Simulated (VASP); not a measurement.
# TiO (P4/mmm) in VASP: settings compared

The runs below take TiO through single point, with RPBE+D3(BJ), PBE.

All numbers are computed with VASP 6.6.1; they aren't measurements. Logs are shortened: lines on timing, memory, paths and dates and some standing lists are left out, and cuts for length are marked.

## (1) The cell of the first run

Symmetry: P4/mmm, No. 123, tetragonal system. The conventional cell has a = 2.725 Å, b = 2.725 Å, c = 3.637 Å, α = 90.00°, β = 90.00°, γ = 90.00°. Ti (site symmetry 4/mmm) has 2 O at 1.82 Å within 2.4 Å. Within 2.4 Å of O (site symmetry 4/mmm) lie 2 Ti at 1.82 Å.

## (2) Single point, RPBE+D3(BJ)

INCAR reads:

```
SYSTEM = TiO
PREC = Accurate
ENCUT = 600
EDIFF = 1E-6
ISMEAR = -1
SIGMA = 0.05
LREAL = .FALSE.
LASPH = .TRUE.
NELM = 120
ALGO = Normal
ISIF = 2
LWAVE = .FALSE.
LCHARG = .FALSE.
GGA = RP
IVDW = 12
NBANDS = 16
GGA_COMPAT = .FALSE.
```

KPOINTS reads:

```
regular mesh
0
G
  9 9 7
  0 0 0
```

POSCAR reads:

```
TiO
1.0
    2.7252415464      0.0000000000      0.0000000000
    0.0000000000      2.7252415464      0.0000000000
    0.0000000000      0.0000000000      3.6370741098
Ti O
1 1
Direct
    0.0000000000      0.0000000000      0.0000000000
    0.0000000000      0.0000000000      0.5000000000
```

Potentials or basis: VASP PAW PBE potentials, release 64 (Ti_sv, O).

Run with:

```
$ cat potpaw_PBE.64/Ti_sv/POTCAR potpaw_PBE.64/O/POTCAR > POTCAR
$ mpirun -np 1 vasp_std > vasp.out
```

OUTCAR:

```text
SYSTEM = TiO
   PREC = Accurate
   ENCUT = 600
   EDIFF = 1E-6
   ISMEAR = -1
   LREAL = .FALSE.
   LASPH = .TRUE.
   NELM = 120
   ISIF = 2
   GGA = RP
   IVDW = 12
 IVDW          = 12

 ion  position               nearest neighbor table
   1  0.000  0.000  0.000-   2 1.82   2 1.82
   2  0.000  0.000  0.500-   1 1.82   1 1.82

  LATTYP: Found a simple tetragonal cell.
 ALAT       =     2.7252415464
 C/A-ratio  =     1.3345877963

  Lattice vectors:

 A1 = (   2.7252415464,   0.0000000000,   0.0000000000)
 A2 = (   0.0000000000,   2.7252415464,   0.0000000000)
 A3 = (   0.0000000000,   0.0000000000,   3.6370741098)

Analysis of symmetry for initial positions (statically):
=====================================================================
 Subroutine PRICEL returns:
 Original cell was already a primitive cell.

 Routine SETGRP: Setting up the symmetry group for a
 simple tetragonal supercell.

 Subroutine GETGRP returns: Found 16 space group operations
 (whereof 16 operations were pure point group operations)
 out of a pool of 16 trial point group operations.

The static configuration has the point symmetry D_4h.

Analysis of symmetry for dynamics (positions and initial velocities):
=====================================================================
 Subroutine PRICEL returns:
 Original cell was already a primitive cell.

 Routine SETGRP: Setting up the symmetry group for a
 simple tetragonal supercell.

 Subroutine GETGRP returns: Found 16 space group operations
 (whereof 16 operations were pure point group operations)
 out of a pool of 16 trial point group operations.

The dynamic configuration has the point symmetry D_4h.

 Subroutine INISYM returns: Found 16 space group operations
 (whereof 16 operations are pure point group operations),
 and found     1 'primitive' translations

----------------------------------------------------------------------------------------

                                     Primitive cell

  volume of cell :      27.0123

  direct lattice vectors                    reciprocal lattice vectors
     2.725241546  0.000000000  0.000000000     0.366939951  0.000000000  0.000000000
     0.000000000  2.725241546  0.000000000     0.000000000  0.366939951  0.000000000
     0.000000000  0.000000000  3.637074110     0.000000000  0.000000000  0.274946281

  length of vectors
     2.725241546  2.725241546  3.637074110     0.366939951  0.366939951  0.274946281

  position of ions in fractional coordinates (direct lattice)
     0.000000000  0.000000000  0.000000000
     0.000000000  0.000000000  0.500000000

  ion indices of the primitive-cell ions
   primitive index   ion index
                 1           1
                 2           2

----------------------------------------------------------------------------------------

 KPOINTS: regular mesh

Automatic generation of k-mesh.
 Grid dimensions read from file:
 generate k-points for:    9    9    7

 Generating k-lattice:

  Cartesian coordinates                     Fractional coordinates (reciprocal lattice)
     0.040771106  0.000000000  0.000000000     0.111111111  0.000000000  0.000000000
     0.000000000  0.040771106  0.000000000     0.000000000  0.111111111  0.000000000
     0.000000000  0.000000000  0.039278040     0.000000000  0.000000000  0.142857143

  Length of vectors
     0.040771106  0.040771106  0.039278040

  Shift w.r.t. Gamma in fractional coordinates (k-lattice)
     0.000000000  0.000000000  0.000000000

 Subroutine IBZKPT returns following result:
 ===========================================

 Found     60 irreducible k-points:

 Following reciprocal coordinates:
            Coordinates               Weight
  0.000000  0.000000  0.000000      1.000000
  0.111111  0.000000  0.000000      4.000000
  0.222222  0.000000  0.000000      4.000000
  0.333333  0.000000  0.000000      4.000000
  0.444444  0.000000  0.000000      4.000000
  0.111111  0.111111  0.000000      4.000000
[... 16 lines left out ...]
  0.333333  0.111111  0.142857     16.000000
  0.444444  0.111111  0.142857     16.000000
 [... further k-points ...]
   k-points           NKPTS =     60   k-points in BZ     NKDIM =     60   number of bands    NBANDS=     16
   number of dos      NEDOS =    301   number of ions     NIONS =      2
   total plane-waves  NPLWV =  17280
   dimension x,y,z NGX =    24 NGY =   24 NGZ =   30
   dimension x,y,z NGXF=    48 NGYF=   48 NGZF=   60
   ions per type =               1   1
   NGX,Y,Z   is equivalent  to a cutoff of  14.64, 14.64, 13.71 a.u.
   NGXF,Y,Z  is equivalent  to a cutoff of  29.28, 29.28, 27.43 a.u.
 SYSTEM =  TiO
   PREC   = accura    normal or accurate (medium, high low for compatibility)
   ISTART =      0    job   : 0-new  1-cont  2-samecut
   ICHARG =      2    charge: 1-file 2-atom 10-const
   ISPIN  =      1    spin polarized calculation?
   LNONCOLLINEAR =      F non collinear calculations
   LSORBIT =      F    spin-orbit coupling
   LASPH  =      T    aspherical Exc in radial PAW
   ENCUT  =  600.0 eV  44.10 Ry    6.64 a.u.   5.44  5.44  7.26*2*pi/ulx,y,z
   NELM   =    120;   NELMIN=  2; NELMDL= -5     # of ELM steps
   EDIFF  = 0.1E-05   stopping-criterion for ELM
   LREAL  =      F    real-space projection
   EDIFFG = 0.1E-04   stopping-criterion for IOM
   NSW    =      0    number of steps for IOM
   IBRION =     -1    ionic relax: 0-MD 1-quasi-New 2-CG
   NFREE  =      0    steps in history (QN), initial steepest desc. (CG)
   ISIF   =      2    stress and relaxation
   ISYM   =      2    0-nonsym 1-usesym 2-fastsym
   POTIM  = 0.5000    time-step for ionic-motion
   TEBEG  =    0.0;   TEEND  =   0.0 temperature during run
   PSTRESS=    0.0 pullay stress
   NELECT =      18.0000    total number of electrons
   NUPDOWN=      -1.0000    fix difference up-down
   EMIN   =  10.00;   EMAX   =-10.00  energy-range for DOS
   EFERMI =   0.00;   METHOD = LEGACY
   ISMEAR =    -1;   SIGMA  =   0.05  broadening in eV -4-tet -1-fermi 0-gaus
   EFERMI_NEDOS =   21; number of points for ismear=-14 and -15
   IALGO  =     38    algorithm
   IMIX   =      4    mixing-type and parameters
     AMIX     =   0.40;   BMIX     =  1.00
     AMIX_MAG =   1.60;   BMIX_MAG =  1.00
  volume/ion in A,a.u.               =      13.51        91.14
  Fermi-wavevector in a.u.,A,eV,Ry     =   1.429920  2.702156 27.819425  2.044670
  Thomas-Fermi vector in A             =   2.549821
   LORBIT       =      0    0 simple, 1 ext, 2 COOP (PROOUT), +10 PAW based schemes
   GGA     = RP    functional components
   LHFCALC =     F    Hartree Fock is set to
   AEXX    =    0.0000 exact exchange contribution
   IVDW    =    12    specifies the selected vdW correction
   LEPSILON=     F    determine dielectric tensor
   LRPA    =     F    only Hartree local field effects (RPA)
 non-spin polarized calculation
  energy-cutoff  :      600.00
  volume of cell :       27.01
 maximum number of plane-waves:       922
 NGX is ok and might be reduce to    24
   NGX = 11   NGY = 11   NGZ = 15

 number of electron      18.0000001 magnetization

 Free energy of the ion-electron system (eV)
  ---------------------------------------------------
  ext. energy  EPLUGINS =         0.00000000
  ---------------------------------------------------
  free energy    TOTEN  =       -14.67459408 eV

  energy without entropy =      -14.66038499  energy(sigma->0) =      -14.66748954

 E-fermi :   5.4718     XC(G=0): -10.6483

 val. band max:        5.4540373254   @ k =   0.4444   0.1111   0.1429
 cond. band min:       5.5339422468   @ k =   0.4444   0.1111   0.0000
 fundamental gap:      0.0799049214
 Fermi energy:         5.4718492352

 k-point     1 :       0.0000    0.0000    0.0000
  band No.  band energies     occupation
      1     -51.3386      2.00000
      2     -27.5887      2.00000
      3     -27.2141      2.00000
      4     -27.2141      2.00000
      5     -13.0040      2.00000
      6       2.5386      2.00000
[... 8 lines left out ...]
     15      16.2830      0.00000
     16      18.9189      0.00000

 k-point     2 :       0.1111    0.0000    0.0000
  band No.  band energies     occupation
      1     -51.3289      2.00000
      2     -27.5805      2.00000
      3     -27.2887      2.00000
      4     -27.2077      2.00000
      5     -12.9433      2.00000
      6       2.5521      2.00000
[... 8 lines left out ...]
     15      16.6982      0.00000
     16      19.2472      0.00000

 k-point     3 :       0.2222    0.0000    0.0000
  band No.  band energies     occupation
      1     -51.3043      2.00000
      2     -27.5597      2.00000
      3     -27.4748      2.00000
      4     -27.1916      2.00000
      5     -12.7852      2.00000
      6       2.2188      2.00000
[... 8 lines left out ...]
     15      17.7480      0.00000
     16      19.5503      0.00000

 k-point     4 :       0.3333    0.0000    0.0000
  band No.  band energies     occupation
      1     -51.2760      2.00000
      2     -27.6819      2.00000
      3     -27.5359      2.00000
      4     -27.1732      2.00000
      5     -12.5968      2.00000
      6       1.5740      2.00000
[... 8 lines left out ...]
     15      17.4454      0.00000
     16      19.1381      0.00000
[... 324 lines left out ...]
 k-point    22 :       0.2222    0.1111    0.1429
  band No.  band energies     occupation
      1     -51.2938      2.00000
      2     -27.5868      2.00000
      3     -27.4656      2.00000
      4     -27.2633      2.00000
      5     -12.5071      2.00000
      6       2.1475      2.00000
[... 8 lines left out ...]
     15      16.9212      0.00000
     16      19.9028      0.00000

 k-point    23 :       0.3333    0.1111    0.1429
  band No.  band energies     occupation
      1     -51.2658      2.00000
      2     -27.6713      2.00000
      3     -27.5621      2.00000
      4     -27.2437      2.00000
      5     -12.3233      2.00000
      6       1.4678      2.00000
[... 8 lines left out ...]
     15      17.5394      0.00000
     16      18.4656      0.00000

 k-point    24 :       0.4444    0.1111    0.1429
  band No.  band energies     occupation
      1     -51.2473      2.00000
      2     -27.8030      2.00000
      3     -27.5460      2.00000
      4     -27.2308      2.00000
      5     -12.1976      2.00000
      6       0.9916      2.00000
[... 8 lines left out ...]
     15      16.6117      0.00000
     16      19.4640      0.00000

 [... further k-points ...]

------------------------ aborting loop because EDIFF is reached ----------------------------------------

 Edisp (eV)   -2.67838

 E8    (eV) :    -1.6977

  FORCE on cell =-STRESS in cart. coord.  units (eV):
  Direction    XX          YY          ZZ          XY          YZ          ZX
  --------------------------------------------------------------------------------------
  -------------------------------------------------------------------------------------
  Total      -0.05596    -0.05596     0.11977     0.00000     0.00000     0.00000
  in kB      -3.31907    -3.31907     7.10361     0.00000     0.00000     0.00000
  external pressure =        0.16 kB  Pullay stress =        0.00 kB

 VOLUME and BASIS-vectors are now :
 -----------------------------------------------------------------------------
  energy-cutoff  :      600.00
  volume of cell :       27.01
      direct lattice vectors                 reciprocal lattice vectors
     2.725241546  0.000000000  0.000000000     0.366939951  0.000000000  0.000000000
     0.000000000  2.725241546  0.000000000     0.000000000  0.366939951  0.000000000
     0.000000000  0.000000000  3.637074110     0.000000000  0.000000000  0.274946281

 POSITION                                       TOTAL-FORCE (eV/Angst)
 -----------------------------------------------------------------------------------
      0.00000      0.00000      0.00000         0.000000      0.000000      0.000000
      0.00000      0.00000      1.81854         0.000000      0.000000      0.000000
 -----------------------------------------------------------------------------------
    total drift:                                0.000000     -0.000000      0.000000

  FREE ENERGIE OF THE ION-ELECTRON SYSTEM (eV)
  ---------------------------------------------------
  free  energy   TOTEN  =       -17.3529762437 eV

  energy  without entropy=      -17.3387671540  energy(sigma->0) =      -17.34587170
```

It took 34 s on 1 thread of Intel Xeon 8481C, shared host; peak memory 0.18 GiB.

Results:

| Item | Value |
| --- | --- |
| Free energy | -17.3530 eV |
| Pressure | 0.0 GPa |
| Band gap on the k mesh | zero (bands 9 and 10 overlap by 1.12 eV) |
| Dispersion energy per atom | -1.339 eV |

Levels at points of the mesh, in eV from the Fermi level:
```tsv
k point	band 7	band 8	band 9	band 10	band 11	band 12
(0.00, 0.00, 0.00)	-2.51	-1.09	-1.09	-0.78	2.83	2.83
```

Caveat: the dispersion term is far too large for a dense solid, which distorts pressure and volume; the PAW data sets were made with another functional, which shifts forces and pressure a little; semilocal functionals often make such compounds metallic where correlation or magnetic order opens a gap, which also shifts bond lengths.

## (3) Single point, PBE

This run uses another cell than the first one, of 16.00 Å³/atom.

INCAR reads:

```
ALGO = Normal ; EDIFF = 1E-6
ENCUT = 600 ; GGA = PE
GGA_COMPAT = F ; ISIF = 2
ISMEAR = -1 ; LASPH = T
LCHARG = F ; LREAL = F
LWAVE = F ; NBANDS = 16
NELM = 120 ; PREC = Accurate
SIGMA = 0.05
```

KPOINTS reads:

```
k-points
0
Gamma
  9 9 7
```

POSCAR reads:

```
TiO
1.0
    2.9687175817      0.0000000000      0.0000000000
    0.0000000000      2.9687175817      0.0000000000
    0.0000000000      0.0000000000      3.6306784970
Ti O
1 1
Direct
    0.0000000000      0.0000000000      0.0000000000
    0.0000000000      0.0000000000      0.5000000000
```

Potentials or basis: VASP PAW PBE potentials, release 64 (Ti_sv, O).

Run with:

```
$ cat potpaw_PBE.64/Ti_sv/POTCAR potpaw_PBE.64/O/POTCAR > POTCAR
$ mpirun -np 1 vasp_std > vasp.out
```

It took 44 s on 1 thread of Intel Xeon 8481C, shared host; peak memory 0.17 GiB.

The run converged. Its results:

```yaml
Free_energy: -15.7664 eV
Pressure: 5.7 GPa
Band_gap_on_the_k_mesh: zero (bands 9 and 10 overlap by 0.79 eV)
```

Stress tensor (GPa, compression positive):
```
 1.42  0.00  0.00
 0.00  1.42  0.00
 0.00  0.00 14.16
```

Levels at points of the mesh, in eV from the Fermi level:
```
           k point  band 7  band 8  band 9  band 10  band 11  band 12
(0.00, 0.00, 0.00)   -2.64   -1.88   -1.88    -0.58     2.09     2.09
```

Caveat: the stress differs along the axes, from 1 to 14 GPa; semilocal functionals often make such compounds metallic where correlation or magnetic order opens a gap, which also shifts bond lengths.

## (4) Single point, PBE

This run uses another cell than the first one, of 16.33 Å³/atom.

INCAR reads:

```
  PREC = Accurate
  ENCUT = 600
  EDIFF = 1E-6
  ISMEAR = -1
  SIGMA = 0.05
  LREAL = F
  LASPH = T
  NELM = 120
  ALGO = Normal
  ISIF = 2
  LWAVE = F
  LCHARG = F
  GGA = PE
  NBANDS = 16
  GGA_COMPAT = F
```

KPOINTS reads:

```
Automatic mesh
0
Gamma
  9 9 7
```

POSCAR reads:

```
TiO
1.0
    2.9891921431      0.0000000000      0.0000000000
    0.0000000000      2.9891921431      0.0000000000
    0.0000000000      0.0000000000      3.6557184504
Ti O
1 1
Direct
    0.0000000000      0.0000000000      0.0000000000
    0.0000000000      0.0000000000      0.5000000000
```

Run with:

```
$ cat potpaw_PBE.64/Ti_sv/POTCAR potpaw_PBE.64/O/POTCAR > POTCAR
$ mpirun -np 1 vasp_std > vasp.out
```

It took 18 s on 1 thread of Intel Xeon (Emerald Rapids), shared host; peak memory 0.17 GiB.

The run converged. Its results:

| Item | Value |
| --- | --- |
| Free energy | -15.7850 eV |
| Pressure | 2.8 GPa |
| Band gap on the k mesh | zero (bands 9 and 10 overlap by 0.78 eV) |

Stress tensor (GPa, compression positive):
```
0.65 0.00 0.00
0.00 0.65 0.00
0.00 0.00 7.13
```

Levels at points of the mesh, in eV from the Fermi level:
```
           k point  band 7  band 8  band 9  band 10  band 11  band 12
(0.00, 0.00, 0.00)   -2.67   -1.85   -1.85    -0.57     2.03     2.03
```

Caveat: the stress differs along the axes, from 1 to 7 GPa; semilocal functionals often make such compounds metallic where correlation or magnetic order opens a gap, which also shifts bond lengths.

## (5) Summary

```tsv
level	cell	gap on the mesh (eV)	pressure (GPa)
RPBE+D3(BJ)	a = 2.725, b = 2.725, c = 3.637 Å, 2 atoms	none	0.0
PBE	a = 2.969, b = 2.969, c = 3.631 Å, 2 atoms	none	5.7
PBE	a = 2.989, b = 2.989, c = 3.656 Å, 2 atoms	none	2.8
```

Alike in all rows: task single point; potentials or basis VASP PAW PBE potentials, release 64 (Ti_sv, O); no spin polarisation; k mesh 9 × 9 × 7; cutoff (eV) 600; smearing fermi-dirac 0.05 eV.

Caveats: semilocal functionals often make such compounds metallic where correlation or magnetic order opens a gap, which also shifts bond lengths; the dispersion term is far too large for a dense solid, which distorts pressure and volume (at least some runs); the PAW data sets were made with another functional, which shifts forces and pressure a little (at least some runs); the stress differs along the axes, from 1 to 14 GPa (at least some runs); the stress differs along the axes, from 1 to 7 GPa (at least some runs).

Absolute energies hang on the potentials; compare differences alone.

The gap in the log of VASP goes by the Fermi energy; the results here count the filled bands.